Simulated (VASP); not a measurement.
Runs of VASP 6.6.1 on MnRh. The structure is that of space group Pm-3m (No. 221), or close to it. The cells are those of the table. 

| fixed moment (μB) | cell | pressure (GPa) | moment (μB) |
| --- | --- | --- | --- |
| 0.9 | a = 3.218 Å, 2 atoms | (b) | 0.90 |
| 3.15 | a = 2.857 Å, 2 atoms | 31.3 | 3.15 |
| 2.25 | a = 2.857 Å, 2 atoms | 25.5 | 2.25 |
| 0.45 | a = 3.164 Å, 2 atoms | (a) | 0.45 |
| 4.05 | a = 2.857 Å, 2 atoms | 40.6 | 4.05 |

Alike in all rows: task single point; level PBEsol; potentials or basis VASP PAW PBE potentials, release 64 (Mn_pv, Rh_pv); spin collinear, ferromagnetic start; k mesh 16 × 16 × 16; cutoff (eV) 520; smearing gaussian 0.15 eV.

Problem. Estimate the missing entries.

Solution. (a) -34.8; (b) -35.2.

Caveats: the PAW data sets were made with another functional, which shifts forces and pressure a little; the total moment is fixed, so each spin has its own Fermi level and the state may be an excited one; the cell stands under pressure (at least some runs); the cell stands under tension (at least some runs).

Time and hardware: 5 timed runs behind this (PBEsol single point; inputs of 2 atoms) took 77 s to 2 min of wall time each (median 93 s), on one MPI rank of Intel Xeon 6975P-C (Granite Rapids) or Intel Xeon Platinum 8488C (Sapphire Rapids). Launch command: `mpirun -np 1 vasp_std > vasp.out`. The hosts were shared with other jobs.
